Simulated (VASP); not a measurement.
# Ta3Si3N in VASP: a series of runs

Ta3Si3N is run at these levels: PBE; tasks: single point.

Program: VASP 6.6.1. These are calculated values, not measurements. Logs are shortened: lines on timing, memory, paths and dates and some standing lists are left out, and cuts for length are marked.

**1. The cell of the first run**

The structure is hexagonal, space group P6/mmm (No. 191). The conventional cell has a = 5.153 Å, b = 5.153 Å, c = 8.158 Å, α = 90.00°, β = 90.00°, γ = 120.00°. Ta (site symmetry mmm) has 2 N at 2.58 Å and 4 Ta at 2.58 Å and 4 Si at 3.10 Å within 3.4 Å. Si (site symmetry 6mm) has 1 N at 1.73 Å and 1 Si at 2.35 Å within 2.4 Å. Si (site symmetry 6/mmm) has 2 Si at 2.35 Å within 3.1 Å. Within 2.3 Å of N (site symmetry 6/mmm) lie 2 Si at 1.73 Å.

The cell was generated, and may not be a known phase.

**2. Single point, PBE**

Contents of INCAR:

```
  ALGO = Normal
  EDIFF = 1E-6
  ENCUT = 600
  GGA = PE
  GGA_COMPAT = False
  ISIF = 2
  ISMEAR = 0
  LASPH = True
  LCHARG = False
  LREAL = False
  LWAVE = False
  NBANDS = 34
  NELM = 120
  PREC = Accurate
  SIGMA = 0.15
```

Contents of KPOINTS:

```
k-points
0
Gamma
  3 3 2
```

Contents of POSCAR:

```
Ta3Si3N
1.0
    5.1527840480      0.0000000032      0.0000000000
   -2.5763920268      4.4624418842      0.0000000000
    0.0000000000      0.0000000000      8.1581028215
Ta Si N
3 3 1
Direct
    0.5000000000      0.0000000000      0.5000000000
    0.0000000000      0.5000000000      0.5000000000
    0.5000000000      0.5000000000      0.5000000000
    0.0000000000      0.0000000000      0.2884660508
    0.0000000000      0.0000000000      0.7115339492
    0.0000000000      0.0000000000      0.0000000000
    0.0000000000      0.0000000000      0.5000000000
```

Potentials or basis: VASP PAW PBE potentials, release 64 (Ta_pv, Si, N).

The run is started by

```sh
> cat potpaw_PBE.64/Ta_pv/POTCAR potpaw_PBE.64/Si/POTCAR potpaw_PBE.64/N/POTCAR > POTCAR
> mpirun -np 1 vasp_std > vasp.out
```

OUTCAR:

```text
EDIFF = 1E-6
   ENCUT = 600
   GGA = PE
   ISIF = 2
   ISMEAR = 0
   LASPH = True
   LREAL = False
   NELM = 120
   PREC = Accurate

 ion  position               nearest neighbor table
   1  0.500  0.000  0.500-   7 2.58   7 2.58   2 2.58   2 2.58   3 2.58   3 2.58   4 3.10   5 3.10
                             4 3.10   5 3.10
   2  0.000  0.500  0.500-   3 2.58   3 2.58   1 2.58   1 2.58   7 2.58   7 2.58   5 3.10   5 3.10
                             4 3.10   4 3.10
   3  0.500  0.500  0.500-   2 2.58   2 2.58   7 2.58   7 2.58   1 2.58   1 2.58   4 3.10   4 3.10
                             5 3.10   5 3.10
   4  0.000  0.000  0.288-   7 1.73   6 2.35   1 3.10   1 3.10   3 3.10   3 3.10   2 3.10   2 3.10

   5  0.000  0.000  0.712-   7 1.73   6 2.35   1 3.10   1 3.10   3 3.10   3 3.10   2 3.10   2 3.10

   6  0.000  0.000  0.000-   4 2.35   5 2.35
   7  0.000  0.000  0.500-   4 1.73   5 1.73   1 2.58   1 2.58   3 2.58   3 2.58   2 2.58   2 2.58

  LATTYP: Found a hexagonal cell.
 ALAT       =     5.1527840480
 C/A-ratio  =     1.5832417477

  Lattice vectors:

 A1 = (   5.1527840480,   0.0000000032,   0.0000000000)
 A2 = (  -2.5763920268,   4.4624418842,   0.0000000000)
 A3 = (   0.0000000000,   0.0000000000,   8.1581028215)

Analysis of symmetry for initial positions (statically):
=====================================================================
 Subroutine PRICEL returns:
 Original cell was already a primitive cell.

 Routine SETGRP: Setting up the symmetry group for a
 hexagonal supercell.

 Subroutine GETGRP returns: Found 24 space group operations
 (whereof 24 operations were pure point group operations)
 out of a pool of 24 trial point group operations.

The static configuration has the point symmetry D_6h.

Analysis of symmetry for dynamics (positions and initial velocities):
=====================================================================
 Subroutine PRICEL returns:
 Original cell was already a primitive cell.

 Routine SETGRP: Setting up the symmetry group for a
 hexagonal supercell.

 Subroutine GETGRP returns: Found 24 space group operations
 (whereof 24 operations were pure point group operations)
 out of a pool of 24 trial point group operations.

The dynamic configuration has the point symmetry D_6h.

 Subroutine INISYM returns: Found 24 space group operations
 (whereof 24 operations are pure point group operations),
 and found     1 'primitive' translations

----------------------------------------------------------------------------------------

                                     Primitive cell

  volume of cell :     187.5874

  direct lattice vectors                    reciprocal lattice vectors
     5.152784048  0.000000003  0.000000000     0.194069845  0.112046277  0.000000000
    -2.576392027  4.462441884  0.000000000    -0.000000000  0.224092554  0.000000000
     0.000000000  0.000000000  8.158102821     0.000000000  0.000000000  0.122577519

  length of vectors
     5.152784048  5.152784048  8.158102821     0.224092554  0.224092554  0.122577519

  position of ions in fractional coordinates (direct lattice)
     0.500000000  0.000000000  0.500000000
     0.000000000  0.500000000  0.500000000
     0.500000000  0.500000000  0.500000000
     0.000000000  0.000000000  0.288466051
     0.000000000  0.000000000  0.711533949
     0.000000000  0.000000000  0.000000000
     0.000000000  0.000000000  0.500000000

  ion indices of the primitive-cell ions
   primitive index   ion index
                 1           1
                 2           2
                 3           3
                 4           4
                 5           5
                 6           6
                 7           7

----------------------------------------------------------------------------------------

 KPOINTS: k-points

Automatic generation of k-mesh.
 Grid dimensions read from file:
 generate k-points for:    3    3    2

 Generating k-lattice:

  Cartesian coordinates                     Fractional coordinates (reciprocal lattice)
     0.064689948  0.037348759  0.000000000     0.333333333  0.000000000  0.000000000
    -0.000000000  0.074697518  0.000000000     0.000000000  0.333333333  0.000000000
     0.000000000  0.000000000  0.061288759     0.000000000  0.000000000  0.500000000

  Length of vectors
     0.074697518  0.074697518  0.061288759

  Shift w.r.t. Gamma in fractional coordinates (k-lattice)
     0.000000000  0.000000000  0.000000000

 Subroutine IBZKPT returns following result:
 ===========================================

 Found      6 irreducible k-points:

 Following reciprocal coordinates:
            Coordinates               Weight
  0.000000  0.000000  0.000000      1.000000
  0.333333  0.000000  0.000000      6.000000
  0.333333  0.333333  0.000000      2.000000
  0.000000  0.000000  0.500000      1.000000
  0.333333  0.000000  0.500000      6.000000
  0.333333  0.333333  0.500000      2.000000
   k-points           NKPTS =      6   k-points in BZ     NKDIM =      6   number of bands    NBANDS=     34
   number of dos      NEDOS =    301   number of ions     NIONS =      7
   total plane-waves  NPLWV = 123480
   dimension x,y,z NGX =    42 NGY =   42 NGZ =   70
   dimension x,y,z NGXF=    84 NGYF=   84 NGZF=  140
   ions per type =               3   3   1
   NGX,Y,Z   is equivalent  to a cutoff of  13.55, 13.55, 14.26 a.u.
   NGXF,Y,Z  is equivalent  to a cutoff of  27.10, 27.10, 28.53 a.u.
 SYSTEM =  unknown system
   PREC   = accura    normal or accurate (medium, high low for compatibility)
   ISTART =      0    job   : 0-new  1-cont  2-samecut
   ICHARG =      2    charge: 1-file 2-atom 10-const
   ISPIN  =      1    spin polarized calculation?
   LNONCOLLINEAR =      F non collinear calculations
   LSORBIT =      F    spin-orbit coupling
   LASPH  =      T    aspherical Exc in radial PAW
   ENCUT  =  600.0 eV  44.10 Ry    6.64 a.u.  10.29 10.29 16.29*2*pi/ulx,y,z
   NELM   =    120;   NELMIN=  2; NELMDL= -5     # of ELM steps
   EDIFF  = 0.1E-05   stopping-criterion for ELM
   LREAL  =      F    real-space projection
   EDIFFG = 0.1E-04   stopping-criterion for IOM
   NSW    =      0    number of steps for IOM
   IBRION =     -1    ionic relax: 0-MD 1-quasi-New 2-CG
   NFREE  =      0    steps in history (QN), initial steepest desc. (CG)
   ISIF   =      2    stress and relaxation
   ISYM   =      2    0-nonsym 1-usesym 2-fastsym
   POTIM  = 0.5000    time-step for ionic-motion
   TEBEG  =    0.0;   TEEND  =   0.0 temperature during run
   PSTRESS=    0.0 pullay stress
   NELECT =      50.0000    total number of electrons
   NUPDOWN=      -1.0000    fix difference up-down
   EMIN   =  10.00;   EMAX   =-10.00  energy-range for DOS
   EFERMI =   0.00;   METHOD = LEGACY
   ISMEAR =     0;   SIGMA  =   0.15  broadening in eV -4-tet -1-fermi 0-gaus
   EFERMI_NEDOS =   21; number of points for ismear=-14 and -15
   IALGO  =     38    algorithm
   IMIX   =      4    mixing-type and parameters
     AMIX     =   0.40;   BMIX     =  1.00
     AMIX_MAG =   1.60;   BMIX_MAG =  1.00
  volume/ion in A,a.u.               =      26.80       180.84
  Fermi-wavevector in a.u.,A,eV,Ry     =   1.053571  1.990960 15.102614  1.110011
  Thomas-Fermi vector in A             =   2.188697
   LORBIT       =      0    0 simple, 1 ext, 2 COOP (PROOUT), +10 PAW based schemes
   GGA     = PE    functional components
   LHFCALC =     F    Hartree Fock is set to
   AEXX    =    0.0000 exact exchange contribution
   IVDW    =     0    specifies the selected vdW correction
   LEPSILON=     F    determine dielectric tensor
   LRPA    =     F    only Hartree local field effects (RPA)
 non-spin polarized calculation
 Gauss-broadening in eV      SIGMA  =   0.15
  energy-cutoff  :      600.00
  volume of cell :      187.59
 maximum number of plane-waves:      6282
 NGX is ok and might be reduce to    42

 number of electron      50.0000008 magnetization

 Free energy of the ion-electron system (eV)
  ---------------------------------------------------
  ext. energy  EPLUGINS =         0.00000000
  ---------------------------------------------------
  free energy    TOTEN  =       -50.72009931 eV

  energy without entropy =      -50.67250446  energy(sigma->0) =      -50.69630189

 E-fermi :   2.4578     XC(G=0):  -8.5094

 val. band max:        2.4021212261   @ k =   0.3333   0.0000   0.0000
 cond. band min:       2.4788357581   @ k =   0.3333   0.3333   0.5000
 fundamental gap:      0.0767145320
 Fermi energy:         2.4577806056

 k-point     1 :       0.0000    0.0000    0.0000
  band No.  band energies     occupation
      1     -33.3543      2.00000
      2     -32.6956      2.00000
      3     -32.6956      2.00000
      4     -32.2680      2.00000
      5     -31.9168      2.00000
      6     -31.9168      2.00000
[... 26 lines left out ...]
     33       5.7150      0.00000
     34       5.9089      0.00000

 k-point     2 :       0.3333    0.0000    0.0000
  band No.  band energies     occupation
      1     -33.0094      2.00000
      2     -32.5393      2.00000
      3     -32.3855      2.00000
      4     -32.1952      2.00000
      5     -31.9930      2.00000
      6     -31.9174      2.00000
[... 26 lines left out ...]
     33       5.6282      0.00000
     34       6.0240      0.00000

 k-point     3 :       0.3333    0.3333    0.0000
  band No.  band energies     occupation
      1     -32.4976      2.00000
      2     -32.4976      2.00000
      3     -32.4705      2.00000
      4     -32.0947      2.00000
      5     -32.0947      2.00000
      6     -31.9181      2.00000
[... 26 lines left out ...]
     33       5.1008      0.00000
     34       5.3116      0.00000

 k-point     4 :       0.0000    0.0000    0.5000
  band No.  band energies     occupation
      1     -33.3543      2.00000
      2     -32.6956      2.00000
      3     -32.6956      2.00000
      4     -32.2680      2.00000
      5     -31.9168      2.00000
      6     -31.9168      2.00000
[... 26 lines left out ...]
     33       5.9094      0.00000
     34       5.9094      0.00000

 k-point     5 :       0.3333    0.0000    0.5000
  band No.  band energies     occupation
      1     -33.0093      2.00000
      2     -32.5393      2.00000
      3     -32.3855      2.00000
      4     -32.1952      2.00000
      5     -31.9930      2.00000
      6     -31.9174      2.00000
[... 26 lines left out ...]
     33       4.8923      0.00000
     34       5.2895      0.00000

 k-point     6 :       0.3333    0.3333    0.5000
  band No.  band energies     occupation
      1     -32.4976      2.00000
      2     -32.4976      2.00000
      3     -32.4705      2.00000
      4     -32.0947      2.00000
      5     -32.0947      2.00000
      6     -31.9181      2.00000
[... 26 lines left out ...]
     33       5.7242      0.00000
     34       5.7314      0.00000

------------------------ aborting loop because EDIFF is reached ----------------------------------------

  FORCE on cell =-STRESS in cart. coord.  units (eV):
  Direction    XX          YY          ZZ          XY          YZ          ZX
  --------------------------------------------------------------------------------------
  -------------------------------------------------------------------------------------
  Total        0.7988814      0.7988814      0.7657351     -0.0000000      0.0000000      0.0000000
  in kB        6.8232169      6.8232169      6.5401160     -0.0000000      0.0000000      0.0000000
  external PRESSURE =       6.7288499 kB  Pullay stress =       0.0000000 kB

 VOLUME and BASIS-vectors are now :
 -----------------------------------------------------------------------------
  energy-cutoff  :      600.00
  volume of cell :      187.59
      direct lattice vectors                 reciprocal lattice vectors
     5.152784048  0.000000003  0.000000000     0.194069845  0.112046277  0.000000000
    -2.576392027  4.462441884  0.000000000    -0.000000000  0.224092554  0.000000000
     0.000000000  0.000000000  8.158102821     0.000000000  0.000000000  0.122577519

 POSITION                                       TOTAL-FORCE (eV/Angst)
 -----------------------------------------------------------------------------------
      2.57639      0.00000      4.07905        -0.000000     -0.000000     -0.000000
     -1.28820      2.23122      4.07905        -0.000000     -0.000000     -0.000000
      1.28820      2.23122      4.07905        -0.000000     -0.000000     -0.000000
      0.00000      0.00000      2.35334         0.000000     -0.000000      0.042861
      0.00000      0.00000      5.80477        -0.000000      0.000000     -0.042861
      0.00000      0.00000      0.00000        -0.000000     -0.000000     -0.000000
      0.00000      0.00000      4.07905        -0.000000     -0.000000     -0.000000
 -----------------------------------------------------------------------------------
    total drift:                                0.000000      0.000000     -0.000000

  FREE ENERGIE OF THE ION-ELECTRON SYSTEM (eV)
  ---------------------------------------------------
  free  energy   TOTEN  =       -50.7200993062 eV

  energy  without entropy=      -50.6725044643  energy(sigma->0) =      -50.69630189
```

Run time: 73 s. Hardware: 1 thread of Intel Xeon (Emerald Rapids), shared host; peak memory 0.36 GiB.

Results:

* Free energy: -50.7201 eV
* Pressure: 0.7 GPa
* Largest force: 0.043 eV/Å
* Band gap on the k mesh: zero (bands 25 and 26 overlap by 0.64 eV)

Forces in eV/Å, atoms in the order of the input:
```
Ta   0.000  0.000  0.000
Ta   0.000  0.000  0.000
Ta   0.000  0.000  0.000
Si   0.000  0.000  0.043
Si   0.000  0.000 -0.043
Si   0.000  0.000  0.000
N    0.000  0.000  0.000
```

Levels at points of the mesh, in eV from the Fermi level:
```csv
k point,band 22,band 23,band 24,band 25,band 26,band 27,band 28,band 29
"(0.00, 0.00, 0.00)",-2.96,-0.36,-0.36,-0.34,0.23,0.69,1.38,1.38
"(0.00, 0.00, 0.50)",-1.81,-1.46,-0.28,0.25,0.25,1.32,1.32,1.41
```

Caveat: the k points lie up to 0.47 Å⁻¹ apart, too coarse for converged energies and pressures of a metal; spin-orbit coupling is left out, which moves the levels of the heavy elements.

(Part 1 of 2 ends here.)

The gap in the log of VASP goes by the Fermi energy; the results here count the filled bands.